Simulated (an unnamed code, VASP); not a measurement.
## OsRu2: VASP beside the unnamed code

```
Ru Os
1.0
     4.26969    0.00000    0.00000
    -2.13484    3.69766    0.00000
     0.00000    0.00000    2.70285
Ru Os
2 1
Direct
  0.33333 0.66667 0.50000
  0.66667 0.33333 0.50000
  0.00000 0.00000 0.00000
```

Alike in both runs: functional PBE; k mesh 6 × 6 × 6; occupations gaussian, width 0.1 eV; no spin polarisation.

The unnamed code relaxed the structure, and its values are those at the end. VASP's run is a single point on that final structure, the one shown.

|  | VASP | unnamed code |
| --- | --- | --- |
| version | VASP 6.6.1 | unnamed code |
| potentials or method | VASP PAW PBE potentials, release 64 (Ru_pv, Os) | scalar-relativistic, plane waves, PAW |
| plane-wave cutoff (eV) | 520 | 420 |
| valence electrons in the cell | 36 | 48 |

```csv
,VASP,unnamed code,unnamed code less VASP
gap on the k mesh at the Fermi level (eV),none,none,-
pressure (GPa),-0.1,0.0,+0.03
```

A gap of «none» marks a metal or a gap that the smearing closes. VASP's potentials hold 36 valence electrons a cell and the unnamed code's 48, so a difference there can come from the potentials and not from the codes.

The k mesh is coarse, so the values compare programs but aren't converged. Spin-orbit coupling is off throughout.

Cost of the runs:

- unnamed code: 12 s of wall time on 1 thread of an Arm Neoverse V1, started by `dft run input.yaml --threads 1 --pin off --max-ram 2560MiB --backend cpu --events-out ev --progress --plain --runs-dir out`.

Each time is that of a single run on a host shared with other jobs, which can slow it. The unnamed code's time covers its whole relaxation, of 6 steps. The unnamed code was a development build. These times show the scale of the cost.
